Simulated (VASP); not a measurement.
# Si4O7 (a cell with a defect) in VASP: further runs

The runs below take Si4O7 (a cell with a defect) through single point, with PBEsol.

Program: VASP 6.6.1. These are calculated values, not measurements. Logs are shortened: lines on timing, memory, paths and dates and some standing lists are left out, and cuts for length are marked.

### Step 1. The cell of the first run

The cell holds a defect, 11 atoms: a = 5.028 Å, b = 5.028 Å, c = 7.009 Å, α = 90.00°, β = 90.00°, γ = 90.00°.

### Step 2. Single point, PBEsol

The input, INCAR:

```
PREC     = Accurate       # precision mode
ENCUT    = 520            # plane-wave cutoff, eV
EDIFF    = 1E-6           # SCF threshold, eV
ISMEAR   = 0              # smearing method
SIGMA    = 0.05           # smearing width, eV
LREAL    = F              # projectors in reciprocal space
LASPH    = T              # aspherical terms in the spheres
NELM     = 120            # most SCF steps
ALGO     = Normal         # electronic algorithm
ISIF     = 2              # what is computed and relaxed
LWAVE    = F              # write WAVECAR
LCHARG   = F              # write CHGCAR
GGA      = PS             # functional
NBANDS   = 40             # bands
GGA_COMPAT= F
```

The input, KPOINTS:

```
regular mesh
0
Gamma
  4 4 4
```

The input, POSCAR:

```
Si4O7
1.0
    5.0280710683      0.0000000000      0.0000000000
    0.0000000000      5.0280710683      0.0000000000
    0.0000000000      0.0000000000      7.0088699743
Si O
4 7
Direct
    0.2980688188      0.2980688188      0.0000000000
    0.2019311812      0.7980688188      0.2500000000
    0.7019311812      0.7019311812      0.5000000000
    0.7980688188      0.2019311812      0.7500000000
    0.3980464015      0.7395636083      0.4283767439
    0.7604363917      0.8980464015      0.6783767439
    0.6019535985      0.2604363917      0.9283767439
    0.7395636083      0.3980464015      0.5716232561
    0.8980464015      0.7604363917      0.3216232561
    0.2287976808      0.4659709779      0.2334388929
    0.1019535985      0.2395636083      0.8216232561
```

Potentials or basis: VASP PAW PBE potentials, release 64 (Si, O).

The run is started by

```
$ cat potpaw_PBE.64/Si/POTCAR potpaw_PBE.64/O/POTCAR > POTCAR
$ mpirun -np 1 vasp_std > vasp.out
```

OUTCAR:

```text
PREC = Accurate
   ENCUT = 520
   EDIFF = 1E-6
   ISMEAR = 0
   LREAL = F
   LASPH = T
   NELM = 120
   ISIF = 2
   GGA = PS

 ion  position               nearest neighbor table
   1  0.298  0.298  0.000-  11 1.62   7 1.62  10 1.87   4 3.10   2 3.10   2 3.10   4 3.10
   2  0.202  0.798  0.250-   5 1.62   9 1.62  10 1.68   3 3.10   1 3.10   1 3.10   3 3.10
   3  0.702  0.702  0.500-   6 1.62   9 1.62   8 1.62   5 1.62   2 3.10   4 3.10   4 3.10   2 3.10

   4  0.798  0.202  0.750-   7 1.62   8 1.62   6 1.62  11 1.62   1 3.10   3 3.10   3 3.10   1 3.10

   5  0.398  0.740  0.428-   2 1.62   3 1.62
   6  0.760  0.898  0.678-   3 1.62   4 1.62
   7  0.602  0.260  0.928-   4 1.62   1 1.62
   8  0.740  0.398  0.572-   4 1.62   3 1.62
   9  0.898  0.760  0.322-   3 1.62   2 1.62
  10  0.229  0.466  0.233-   2 1.68   1 1.87
  11  0.102  0.240  0.822-   1 1.62   4 1.62

  LATTYP: Found a simple tetragonal cell.
 ALAT       =     5.0280710683
 C/A-ratio  =     1.3939480725

  Lattice vectors:

 A1 = (   5.0280710683,   0.0000000000,   0.0000000000)
 A2 = (   0.0000000000,   5.0280710683,   0.0000000000)
 A3 = (   0.0000000000,   0.0000000000,   7.0088699743)

Analysis of symmetry for initial positions (statically):
=====================================================================
 Subroutine PRICEL returns:
 Original cell was already a primitive cell.

 Routine SETGRP: Setting up the symmetry group for a
 simple tetragonal supercell.

 Subroutine GETGRP returns: Found  1 space group operations
 (whereof  1 operations were pure point group operations)
 out of a pool of 16 trial point group operations.

The static configuration has the point symmetry C_1 .

Analysis of symmetry for dynamics (positions and initial velocities):
=====================================================================
 Subroutine PRICEL returns:
 Original cell was already a primitive cell.

 Routine SETGRP: Setting up the symmetry group for a
 simple tetragonal supercell.

 Subroutine GETGRP returns: Found  1 space group operations
 (whereof  1 operations were pure point group operations)
 out of a pool of 16 trial point group operations.

The dynamic configuration has the point symmetry C_1 .

[... 121 lines left out ...]
   NFREE  =      0    steps in history (QN), initial steepest desc. (CG)
   ISIF   =      2    stress and relaxation
   ISYM   =      2    0-nonsym 1-usesym 2-fastsym
   POTIM  = 0.5000    time-step for ionic-motion
   TEBEG  =    0.0;   TEEND  =   0.0 temperature during run
   PSTRESS=    0.0 pullay stress
   NELECT =      58.0000    total number of electrons
   NUPDOWN=      -1.0000    fix difference up-down
   EMIN   =  10.00;   EMAX   =-10.00  energy-range for DOS
   EFERMI =   0.00;   METHOD = LEGACY
   ISMEAR =     0;   SIGMA  =   0.05  broadening in eV -4-tet -1-fermi 0-gaus
   EFERMI_NEDOS =   21; number of points for ismear=-14 and -15
   IALGO  =     38    algorithm
   IMIX   =      4    mixing-type and parameters
     AMIX     =   0.40;   BMIX     =  1.00
     AMIX_MAG =   1.60;   BMIX_MAG =  1.00
  volume/ion in A,a.u.               =      16.11       108.71
  Fermi-wavevector in a.u.,A,eV,Ry     =   1.128238  2.132060 17.319128  1.272920
  Thomas-Fermi vector in A             =   2.264927
   LORBIT       =      0    0 simple, 1 ext, 2 COOP (PROOUT), +10 PAW based schemes
   GGA     = PS    functional components
   LHFCALC =     F    Hartree Fock is set to
   AEXX    =    0.0000 exact exchange contribution
   IVDW    =     0    specifies the selected vdW correction
   LEPSILON=     F    determine dielectric tensor
   LRPA    =     F    only Hartree local field effects (RPA)
 non-spin polarized calculation
 Gauss-broadening in eV      SIGMA  =   0.05
  energy-cutoff  :      520.00
  volume of cell :      177.19
 maximum number of plane-waves:      4815
 NGX is ok and might be reduce to    40

 number of electron      58.0000003 magnetization

 Free energy of the ion-electron system (eV)
  ---------------------------------------------------
  ext. energy  EPLUGINS =         0.00000000
  ---------------------------------------------------
  free energy    TOTEN  =       -84.49788351 eV

  energy without entropy =      -84.49788351  energy(sigma->0) =      -84.49788351

 E-fermi :   1.9699     XC(G=0):  -8.2612

 val. band max:        1.6853240295   @ k =   0.5000   0.5000   0.5000
 cond. band min:       3.9828424014   @ k =   0.0000   0.5000   0.0000
 fundamental gap:      2.2975183719
 Fermi energy:         1.9698797694

 k-point     1 :       0.0000    0.0000    0.0000
  band No.  band energies     occupation
      1     -19.8772      2.00000
      2     -18.9295      2.00000
      3     -18.4190      2.00000
      4     -18.2217      2.00000
      5     -17.6889      2.00000
      6     -17.0413      2.00000
[... 1021 lines left out ...]
     39       9.8116      0.00000
     40      10.1238      0.00000

 [... further k-points ...]

------------------------ aborting loop because EDIFF is reached ----------------------------------------

  FORCE on cell =-STRESS in cart. coord.  units (eV):
  Direction    XX          YY          ZZ          XY          YZ          ZX
  --------------------------------------------------------------------------------------
  -------------------------------------------------------------------------------------
  Total        3.9763406     -1.0090334     -4.5123808     -0.0614304      3.4457160      3.1120872
  in kB       35.9536791     -9.1235804    -40.8005021     -0.5554479     31.1558241     28.1391851
  external PRESSURE =      -4.6568011 kB  Pullay stress =       0.0000000 kB

 VOLUME and BASIS-vectors are now :
 -----------------------------------------------------------------------------
  energy-cutoff  :      520.00
  volume of cell :      177.19
      direct lattice vectors                 reciprocal lattice vectors
     5.028071068  0.000000000  0.000000000     0.198883426  0.000000000  0.000000000
     0.000000000  5.028071068  0.000000000     0.000000000  0.198883426  0.000000000
     0.000000000  0.000000000  7.008869974     0.000000000  0.000000000  0.142676352

 POSITION                                       TOTAL-FORCE (eV/Angst)
 -----------------------------------------------------------------------------------
      1.49871      1.49871      0.00000        -0.966856     -1.804194      4.998711
      1.01532      4.01275      1.75222         0.409877      0.532808     -1.192806
      3.52936      3.52936      3.50443        -0.485992      0.338267     -1.083075
      4.01275      1.01532      5.25665        -0.388689     -0.241376     -1.294899
      2.00141      3.71858      3.00244         1.647444      2.100596      2.718781
      3.82353      4.51544      4.75465         0.263014      0.409305      0.775254
      3.02667      1.30949      6.50687        -0.583867      0.803766      0.580142
      3.71858      2.00141      4.00643         0.090649     -0.335372      0.575122
      4.51544      3.82353      2.25422        -1.591722      1.324265      0.816890
      1.15041      2.34294      1.63614         1.054639     -3.961627     -7.305095
      0.51263      1.20454      5.75865         0.551504      0.833562      0.410977
 -----------------------------------------------------------------------------------
    total drift:                               -0.000009      0.000267     -0.000319

  FREE ENERGIE OF THE ION-ELECTRON SYSTEM (eV)
  ---------------------------------------------------
  free  energy   TOTEN  =       -84.4978835092 eV

  energy  without entropy=      -84.4978835092  energy(sigma->0) =      -84.49788351
```

OSZICAR:

```text
N       E                     dE             d eps       ncg     rms          rms(c)
DAV:   1     0.367001420836E+03    0.36700E+03   -0.29079E+04  2880   0.130E+03
DAV:   2    -0.627795848765E+02   -0.42978E+03   -0.41776E+03  3560   0.299E+02
DAV:   3    -0.954351821858E+02   -0.32656E+02   -0.32484E+02  3480   0.895E+01
DAV:   4    -0.959066067299E+02   -0.47142E+00   -0.47076E+00  3672   0.116E+01
DAV:   5    -0.959132748326E+02   -0.66681E-02   -0.66668E-02  3576   0.135E+00    0.262E+01
DAV:   6    -0.847142036630E+02    0.11199E+02   -0.46507E+01  3424   0.323E+01    0.130E+01
DAV:   7    -0.845757535116E+02    0.13845E+00   -0.20267E+00  3560   0.760E+00    0.508E+00
DAV:   8    -0.844956921835E+02    0.80061E-01   -0.16067E-01  3720   0.264E+00    0.212E+00
DAV:   9    -0.844920664385E+02    0.36257E-02   -0.46569E-02  3488   0.140E+00    0.369E-01
DAV:  10    -0.844958110116E+02   -0.37446E-02   -0.11001E-02  3672   0.628E-01    0.209E-01
DAV:  11    -0.844968637308E+02   -0.10527E-02   -0.13852E-03  3520   0.256E-01    0.118E-01
DAV:  12    -0.844977804795E+02   -0.91675E-03   -0.10981E-03  3368   0.165E-01    0.337E-02
DAV:  13    -0.844978380058E+02   -0.57526E-04   -0.77677E-05  3744   0.642E-02    0.213E-02
DAV:  14    -0.844978758689E+02   -0.37863E-04   -0.59500E-05  3336   0.430E-02    0.109E-02
DAV:  15    -0.844978821710E+02   -0.63020E-05   -0.83454E-06  3728   0.175E-02    0.491E-03
DAV:  16    -0.844978831990E+02   -0.10280E-05   -0.14242E-06  2736   0.634E-03    0.188E-03
DAV:  17    -0.844978835092E+02   -0.31026E-06   -0.47571E-07  2728   0.386E-03
   1 F= -.84497884E+02 E0= -.84497884E+02  d E =-.378407E-17
```

It took 5.3 min on 1 thread of Oxide Virtual Turin-like, shared host; peak memory 0.34 GiB.

Results:

| Item | Value |
| --- | --- |
| Free energy | -84.4979 eV |
| Pressure | -0.5 GPa |
| Largest force | 8.377 eV/Å |
| Band gap on the k mesh | 2.30 eV |

Forces in eV/Å, atoms in the order of the input:
```
Si  -0.967 -1.804  4.999
Si   0.410  0.533 -1.193
Si  -0.486  0.338 -1.083
Si  -0.389 -0.241 -1.295
O    1.647  2.101  2.719
O    0.263  0.409  0.775
O   -0.584  0.804  0.580
O    0.091 -0.335  0.575
O   -1.592  1.324  0.817
O    1.055 -3.962 -7.305
O    0.552  0.834  0.411
```

Levels at points of the mesh, in eV from the valence-band top:
| k point | band 26 | band 27 | band 28 | band 29 | band 30 | band 31 | band 32 | band 33 |
| --- | --- | --- | --- | --- | --- | --- | --- | --- |
| (0.00, 0.00, 0.00) | -2.50 | -2.21 | -1.19 | -0.84 | 2.49 | 3.66 | 5.05 | 5.50 |
| (0.50, 0.00, 0.00) | -2.69 | -2.18 | -1.30 | -0.67 | 2.86 | 3.66 | 4.33 | 5.59 |
| (0.00, 0.50, 0.00) | -2.77 | -2.17 | -1.14 | -0.05 | 2.30 | 3.80 | 4.94 | 5.79 |
| (0.50, 0.50, 0.00) | -2.81 | -2.22 | -1.20 | -0.09 | 2.48 | 4.19 | 5.05 | 5.26 |
| (0.00, 0.00, 0.50) | -2.52 | -2.19 | -1.21 | -0.67 | 2.43 | 3.44 | 4.81 | 5.65 |
| (0.50, 0.00, 0.50) | -2.77 | -2.12 | -1.31 | -0.75 | 2.85 | 3.75 | 4.73 | 5.58 |
| (0.00, 0.50, 0.50) | -2.63 | -2.15 | -1.05 | -0.19 | 2.31 | 3.90 | 4.89 | 5.83 |
| (0.50, 0.50, 0.50) | -2.69 | -2.46 | -1.22 | 0.00 | 2.54 | 4.01 | 5.14 | 5.21 |

Caveat: the cell differs from its parent crystal (atoms taken out, atom 10 moved 0.375 of the way to it and +0.900 Å across, host rigid); the PAW data sets were made with another functional, which shifts forces and pressure a little.

### Step 3. Single point, PBEsol

The input, INCAR:

```
PREC = Accurate
ENCUT = 520
EDIFF = 1E-6
ISMEAR = 0
SIGMA = 0.05
LREAL = F
LASPH = T
NELM = 120
ALGO = Normal
ISIF = 2
LWAVE = F
LCHARG = T
GGA = PS
LELF = T
LVHAR = T
NBANDS = 40
GGA_COMPAT = F
```

KPOINTS is that of step 2.

Edit POSCAR of step 2 so:

```diff
@@ -17,3 +17,3 @@
     0.8980464015      0.7604363917      0.3216232561
-    0.2287976808      0.4659709779      0.2334388929
+    0.2630454896      0.6644535985      0.0582790701
     0.1019535985      0.2395636083      0.8216232561
```

Potentials or basis: VASP PAW PBE potentials, release 64 (Si, O).

The run is started by

```
$ cat potpaw_PBE.64/Si/POTCAR potpaw_PBE.64/O/POTCAR > POTCAR
$ mpirun -np 1 vasp_std > vasp.out
```

Wall time 5.2 min (1 thread of Oxide Virtual Turin-like, shared host); peak memory 0.34 GiB.

The run converged. Its results:

```yaml
Free_energy: -86.3883 eV
Pressure: -0.8 GPa
Largest_force: 5.519 eV/Å
Band_gap_on_the_k_mesh: 2.11 eV
```

Forces on the atoms (eV/Å):
```
Si  -0.716  0.467  2.473
Si  -0.304  3.278  1.155
Si   0.119 -0.002  0.341
Si   0.066 -0.083  0.035
O   -0.155  0.044  0.051
O   -0.018 -0.012 -0.094
O    0.198  0.276 -0.106
O   -0.046  0.069 -0.145
O    0.004  0.070 -0.019
O    0.941 -4.365 -3.244
O   -0.090  0.257 -0.446
```

Stress tensor (GPa, compression positive):
```
 1.74 -0.75 -0.21
-0.75 -6.45  3.39
-0.21  3.39  2.44
```

Levels at points of the mesh, in eV from the valence-band top:
```
           k point  band 25  band 26  band 27  band 28  band 29  band 30  band 31  band 32  band 33  band 34
(0.00, 0.00, 0.00)    -3.45    -3.04    -3.01    -2.67    -1.41     3.26     4.17     5.37     5.93     6.35
(0.50, 0.00, 0.00)    -3.61    -3.22    -3.11    -2.97    -1.14     3.33     4.26     5.56     6.25     6.42
(0.00, 0.50, 0.00)    -3.49    -3.10    -3.07    -2.94    -0.05     2.11     4.76     5.26     5.43     5.97
(0.50, 0.50, 0.00)    -3.60    -3.43    -3.14    -2.91    -0.08     2.33     4.64     5.11     6.27     6.63
(0.00, 0.00, 0.50)    -3.29    -3.12    -2.99    -2.89    -1.14     2.77     4.49     5.50     5.79     6.26
(0.50, 0.00, 0.50)    -3.52    -3.33    -3.06    -2.81    -1.27     3.39     4.84     5.33     5.52     6.51
(0.00, 0.50, 0.50)    -3.52    -3.49    -3.07    -2.64    -0.11     2.17     4.67     5.31     5.87     5.99
(0.50, 0.50, 0.50)    -3.56    -3.41    -3.16    -2.96     0.00     2.28     4.75     5.02     6.47     6.68
```

Caveat: the cell differs from its parent crystal (atoms taken out, atom 10 moved -0.125 of the way to it and +0.000 Å across, host rigid); the PAW data sets were made with another functional, which shifts forces and pressure a little.
